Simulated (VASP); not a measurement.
# Mg16O17 (a cell with a defect) in VASP: notebook, part 2 of 3

VASP 6.6.1. The steps go on from the part before.

## Step 4: Single point, PBE

The input, INCAR:

```
SYSTEM = Mg16O17
PREC = Accurate ; ENCUT = 520
EDIFF = 1E-6 ; ISMEAR = -1
SIGMA = 0.01 ; LREAL = Auto
LASPH = .True. ; NELM = 120
ALGO = Normal ; ISIF = 2
LWAVE = .False. ; LCHARG = .False.
GGA = PE ; NBANDS = 89
NELECT = 136.0 ; GGA_COMPAT = .False.
```

The input, KPOINTS:

```
Automatic mesh
0
Gamma
  1 1 1
  0 0 0
```

The input, POSCAR:

```
Mg16O17
1.0
   -4.2543812300      4.2543812300      4.2543812300
    4.2543812300     -4.2543812300      4.2543812300
    4.2543812300      4.2543812300     -4.2543812300
Mg O
16 17
Direct
    0.0053250987      0.0051908841      0.0055117298
   -0.0085776281      0.2459079108      0.7508921574
   -0.0085802137      0.4982342638      0.4985540518
    0.0053283894      0.7528549575      0.2578473674
    0.2460451811     -0.0087172489      0.7508928625
    0.2459865356      0.2458326942      0.4984829486
    0.2460460037      0.4982401401      0.2439334756
    0.2437515455      0.7505790683      0.0032276139
    0.4983778804     -0.0087213623      0.4985562848
    0.4983807011      0.2459126118      0.2439317127
    0.4983852846      0.4982457813      0.0032861418
    0.4983635423      0.7506179694      0.7508860460
    0.7529942257      0.0051940573      0.2578466622
    0.7507101097      0.2436093392      0.0032176242
    0.7507559448      0.4982339112      0.7508849883
    0.7507112850      0.7505743673      0.4962689956
    0.0043665574      0.0042241160      0.5132840434
    0.0043643244      0.2606265024      0.2568683766
   -0.0076120353      0.4982391999      0.0073025896
   -0.0076118002      0.7546531038      0.7508942728
    0.2607668284      0.0042221181      0.2568688467
    0.2419705580      0.2418327001     -0.0115023778
    0.1822033471      0.4982476617      0.7508941553
    0.2419684425      0.7358477839      0.4944850699
    0.4983745897     -0.0077454272      0.0072970659
    0.4983834042      0.1820723057      0.7508868687
    0.4983798784      0.4982411978      0.4347316096
    0.4983760000      0.7546448770      0.2449099983
    0.7547880235     -0.0077487179      0.7508920398
    0.7359808232      0.2418295269      0.4944787235
    0.7547812070      0.4982289751      0.2449047097
    0.8145272632      0.8143904631      0.0670536994
    0.4983566083      0.4982258019      0.7508839305
```

Potentials or basis: VASP PAW PBE potentials, release 64 (Mg, O).

Command:

```console
$ cat potpaw_PBE.64/Mg/POTCAR potpaw_PBE.64/O/POTCAR > POTCAR
$ mpirun -np 1 vasp_gam > vasp.out
```

OUTCAR:

```text
SYSTEM = Mg16O17
   PREC = Accurate
   ENCUT = 520
   EDIFF = 1E-6
   ISMEAR = -1
   LREAL = Auto
   LASPH = .True.
   NELM = 120
   ISIF = 2
   GGA = PE
   NELECT = 136.0

 ion  position               nearest neighbor table
   1  0.005  0.005  0.006-  32 1.92  22 2.09  29 2.10  20 2.10  18 2.16  21 2.16   6 2.97  14 2.97
                             8 2.97   7 2.97  10 2.97   2 2.98   5 2.98  13 3.04   4 3.04  15 3.05
   2  0.991  0.246  0.751-  23 1.92  29 2.09  22 2.10  17 2.10  19 2.16  30 2.16  15 2.97  14 2.97
                             7 2.97   9 2.97  13 2.97  16 2.98   1 2.98   3 3.04   8 3.04  11 3.05
   3  0.991  0.498  0.499-  23 1.92  31 2.09  24 2.10  18 2.10  30 2.16  20 2.16  15 2.97  10 2.97
                            13 2.97   5 2.97  16 2.97   4 2.98  14 2.98   2 3.04   8 3.04  12 3.05
   4  0.005  0.753  0.258-  32 1.92  24 2.09  19 2.10  31 2.10  17 2.16  21 2.16   6 2.97  16 2.97
                             8 2.97   5 2.97   9 2.97   3 2.98   7 2.98   1 3.04  13 3.04  11 3.05
   5  0.246  0.991  0.751-  26 1.92  20 2.09  17 2.10  22 2.10  25 2.16  24 2.16  12 2.97   8 2.97
                            10 2.97   4 2.97   3 2.97  16 2.98   1 2.98  14 3.04   9 3.04   6 3.05
   6  0.246  0.246  0.498-  33 1.86  21 2.12  17 2.12  18 2.12  27 2.45  26 2.45  23 2.45   1 2.97
                             4 2.97  13 2.97  15 3.04  12 3.04  11 3.04   9 3.05  10 3.05   7 3.05
   7  0.246  0.498  0.244-  27 1.92  19 2.09  18 2.10  24 2.10  28 2.16  22 2.16  11 2.97   9 2.97
                             2 2.97   8 2.97   1 2.97   4 2.98  14 2.98  10 3.04  16 3.04  12 3.05
   8  0.244  0.751  0.003-  23 1.92  21 2.09  25 2.10  28 2.10  20 2.16  19 2.16  15 2.97   1 2.97
                             5 2.97   4 2.97   7 2.97   9 2.98  10 2.98   2 3.04   3 3.04  12 3.05
   9  0.498  0.991  0.499-  26 1.92  28 2.09  30 2.10  21 2.10  24 2.16  29 2.16  12 2.97  16 2.97
[... 16 lines left out ...]
  18  0.004  0.261  0.257-  14 2.09   7 2.10   3 2.10   6 2.12   1 2.16  13 2.16
  19  0.992  0.498  0.007-   7 2.09   4 2.10  14 2.10  15 2.12   2 2.16   8 2.16
  20  0.992  0.755  0.751-   5 2.09   1 2.10  16 2.10  15 2.12   8 2.16   3 2.16
  21  0.261  0.004  0.257-   8 2.09  10 2.10   9 2.10   6 2.12   1 2.16   4 2.16
  22  0.242  0.242  0.988-   1 2.09   2 2.10   5 2.10  11 2.12  10 2.16   7 2.16
[... 8 lines left out ...]
  31  0.755  0.498  0.245-   3 2.09   4 2.10  14 2.10  11 2.12  10 2.16  16 2.16
  32  0.815  0.814  0.067-  13 1.92   4 1.92   1 1.92  11 2.45  15 2.45  12 2.45
  33  0.498  0.498  0.751-  11 1.86   6 1.86  12 1.86  15 1.86

  LATTYP: Found a body centered cubic cell.
 ALAT       =     8.5087624600

  Lattice vectors:

 A1 = (  -4.2543812300,   4.2543812300,   4.2543812300)
[... 204 lines left out ...]

 number of electron     135.9999999 magnetization

 Free energy of the ion-electron system (eV)
  ---------------------------------------------------
  ext. energy  EPLUGINS =         0.00000000
  ---------------------------------------------------
  free energy    TOTEN  =      -180.18691206 eV

  energy without entropy =     -180.18691206  energy(sigma->0) =     -180.18691206

 E-fermi :   5.2684     XC(G=0): -11.1320

 val. band max:        4.9899835127   @ k =   0.0000   0.0000   0.0000
 cond. band min:       7.7026088198   @ k =   0.0000   0.0000   0.0000
 fundamental gap:      2.7126253071
 Fermi energy:         5.2684188871

 k-point     1 :       0.0000    0.0000    0.0000
  band No.  band energies     occupation
      1     -14.2369      2.00000
      2     -13.2575      2.00000
      3     -13.2573      2.00000
      4     -13.1383      2.00000
      5     -13.1382      2.00000
      6     -13.1381      2.00000
[... 72 lines left out ...]
     79      12.0926      0.00000
     80      12.5891      0.00000
 [bands above 80 left out]

------------------------ aborting loop because EDIFF is reached ----------------------------------------

  FORCE on cell =-STRESS in cart. coord.  units (eV):
  Direction    XX          YY          ZZ          XY          YZ          ZX
  --------------------------------------------------------------------------------------
  -------------------------------------------------------------------------------------
  Total       36.2449388     36.2399807     36.2432127      0.0038445     -0.0009857     -0.0006198
  in kB      188.5335957    188.5078053    188.5246170      0.0199976     -0.0051270     -0.0032237
  external PRESSURE =     188.5220060 kB  Pullay stress =       0.0000000 kB

 VOLUME and BASIS-vectors are now :
 -----------------------------------------------------------------------------
  energy-cutoff  :      520.00
  volume of cell :      308.01
      direct lattice vectors                 reciprocal lattice vectors
    -4.254381230  4.254381230  4.254381230     0.000000000  0.117525904  0.117525904
     4.254381230 -4.254381230  4.254381230     0.117525904  0.000000000  0.117525904
     4.254381230  4.254381230 -4.254381230     0.117525904  0.117525904  0.000000000

 POSITION                                       TOTAL-FORCE (eV/Angst)
 -----------------------------------------------------------------------------------
      0.02288      0.02402      0.02129        -0.003224     -0.003128     -0.005375
      0.02288      6.36628      2.06949        -0.002341      0.002013      0.003381
      0.02284      4.21924      4.21652        -0.001574      0.003936      0.002363
      4.27724     -2.08328      2.12862        -0.002724     -0.005202     -0.001246
      6.36511      0.02406      2.06948         0.002229     -0.002123      0.004051
      2.12008      2.12139     -0.02835         0.005157      0.004661      0.006439
[... 25 lines left out ...]
      0.28469      0.28585      6.64476         0.008406      0.009382      0.009013
      3.19399      3.19510      1.04530        -0.000272      0.000599      0.001034
 -----------------------------------------------------------------------------------
    total drift:                                0.008640      0.008717     -0.009068

  FREE ENERGIE OF THE ION-ELECTRON SYSTEM (eV)
  ---------------------------------------------------
  free  energy   TOTEN  =      -180.1869120561 eV

  energy  without entropy=     -180.1869120561  energy(sigma->0) =     -180.18691206
```

stdout:

```text
POSCAR found type information on POSCAR MgO
 POSCAR found :  2 types and      33 ions
 scaLAPACK will be used
 LDA part: xc-table for (Slater+PW92), standard interpolation
 POSCAR, INCAR and KPOINTS ok, starting setup
 FFT: planning ... GRIDC
 FFT: planning ... GRID_SOFT
 FFT: planning ... GRID
 WAVECAR not read
 entering main loop
 the old and the new charge density differ
 old charge density:   134.00000 new  136.00000
    0.320E+01
```

Wall time 79 s (1 thread of Intel Xeon 8481C, shared host); peak memory 0.39 GiB.

Results:

```yaml
Free_energy: -180.1869 eV
Largest_force: 0.017 eV/Å
```

Forces in eV/Å, atoms in the order of the input:
```
Mg  -0.003 -0.003 -0.005
Mg  -0.002  0.002  0.003
Mg  -0.002  0.004  0.002
Mg  -0.003 -0.005 -0.001
Mg   0.002 -0.002  0.004
Mg   0.005  0.005  0.006
Mg   0.003  0.006 -0.002
Mg  -0.005  0.002  0.002
Mg   0.004 -0.002  0.002
Mg   0.006  0.003 -0.002
Mg  -0.007 -0.007  0.006
Mg  -0.005  0.006 -0.004
Mg  -0.005 -0.003 -0.001
Mg   0.002 -0.004  0.002
Mg   0.005 -0.005 -0.004
Mg   0.003  0.003 -0.005
O   -0.002 -0.002 -0.014
O   -0.005 -0.015 -0.006
O   -0.002  0.015  0.004
O   -0.004  0.003  0.015
O   -0.014 -0.006 -0.007
O    0.005  0.005 -0.013
O    0.007 -0.006 -0.008
O    0.003 -0.015  0.002
O    0.015 -0.002  0.003
O   -0.006  0.007 -0.009
O   -0.010 -0.009  0.011
O    0.013  0.006 -0.005
O    0.003 -0.003  0.015
O   -0.014  0.003  0.002
O    0.005  0.012 -0.005
O    0.008  0.009  0.009
O    0.000  0.001  0.001
```

Caveat: the k points lie up to 1.04 Å⁻¹ apart, too coarse for converged energies, forces and pressures; the cell carries a net charge on a neutralising background, which shifts energy and pressure; the cell is charged against a uniform background, so pressure and absolute levels hang on convention.

[end of part 2 of 3]
